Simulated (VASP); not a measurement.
# TaS2: single point with revPBE+D3(BJ)

System: TaS2, a slab with vacuum.

```xyz
3
Lattice="3.2811 0.0000 0.0000 -1.6406 2.8415 0.0000 0.0000 0.0000 25.9000" Properties=species:S:1:pos:R:3 pbc="T T T"
S     1.6406    0.9472    7.8328
S     1.6406    0.9472   10.9834
Ta    0.0000    1.8944    9.4135
```

| Quantity | Value |
| --- | --- |
| Program | VASP 6.6.1 |
| Task | single point |
| Functional | revPBE |
| Dispersion | D3(BJ) |
| Potentials or basis | VASP PAW PBE potentials, release 64 (S, Ta_pv) |
| Cutoff | 400 eV |
| k mesh | 12 × 12 × 1 |
| Occupations | gaussian, width 0.04 eV |
| Spin | no spin polarisation |
| Dipole correction | yes |
| Further INCAR settings | ALGO = Normal; EDIFF = 1e-06; NBANDS = 18; NELMDL = -8 |

- Largest force: 0.138 eV/Å
- Band gap on the k mesh: zero (an odd number of electrons rules out a gap without spin polarisation)
- Dispersion energy per atom: -0.580 eV

Forces in eV/Å, atoms in the order of the input:
```
S    0.000  0.000 -0.003
S    0.000  0.000  0.138
Ta   0.000  0.000 -0.136
```

Levels at points of the mesh, in eV from the Fermi level:
```tsv
k point	band 9	band 10	band 11	band 12	band 13	band 14
(0.00, 0.00, 0.00)	-1.66	-1.16	-1.16	0.93	3.41	3.41
(0.50, 0.00, 0.00)	-2.85	-1.66	-1.12	-0.28	3.89	4.26
```

Run time: 3 min on 1 thread of Intel(R) Xeon(R) Platinum 8259CL CPU @ 2.50GHz (Skylake/Cascade Lake), on a shared host, peak memory 0.33 GiB.

Caveat: the PAW data sets were made with another functional, which shifts forces and pressure a little; spin-orbit coupling is left out, which moves the levels of the heavy elements; an odd number of electrons without spin polarisation forces a metal; a magnetic or distorted state may lie lower.
